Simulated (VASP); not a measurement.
Al3GaN4: single point with PBE

The system is Al3GaN4.

```
CELL_PARAMETERS angstrom
-2.21962 2.21962 4.43738
2.21962 -2.21962 4.43738
2.21962 2.21962 -4.43738
ATOMIC_POSITIONS crystal
Al 0.75000 0.25000 0.50000
Al 0.25000 0.75000 0.50000
Al 0.50000 0.50000 0.00000
Ga 0.00000 0.00000 0.00000
N 0.61508 0.12893 0.00000
N 0.12893 0.61508 0.00000
N 0.87107 0.87107 0.48615
N 0.38492 0.38492 0.51385
```

```yaml
Program: VASP 6.6.1
Task: single point
Functional: PBE
Potentials_or_basis: VASP PAW PBE potentials, release 64 (Al, Ga_d, N)
Cutoff: 520 eV
k_mesh: 8 × 8 × 8
Occupations: gaussian, width 0.02 eV
Spin: no spin polarisation
Dipole_correction: no
k_mesh_for_the_DOS: 12 × 12 × 12
Occupations_for_the_DOS: tetrahedron
Further_INCAR_settings: ALGO = Normal; EDIFF = 1e-06; NBANDS = 31
```

```
Valence electrons inside the program's atomic spheres : Al 0.80; Ga 11.82; N 3.81
```

Levels at points of the mesh, in eV from the valence-band top:
```csv
k point,band 18,band 19,band 20,band 21,band 22,band 23,band 24,band 25
"(0.00, 0.00, 0.00)",-1.95,-0.04,0.00,0.00,3.31,3.41,6.10,6.10
"(0.50, 0.00, 0.00)",-1.54,-1.51,-0.75,-0.61,6.19,6.30,6.45,6.52
"(0.50, 0.50, 0.00)",-0.59,-0.50,-0.47,-0.45,5.72,6.80,7.44,7.77
"(0.50, 0.50, 0.50)",-1.21,-1.21,-0.95,-0.95,3.40,3.40,5.38,5.49
```

It took 12 min on 1 thread of Oxide Virtual Turin-like Processor, on a shared host, peak memory 0.47 GiB.
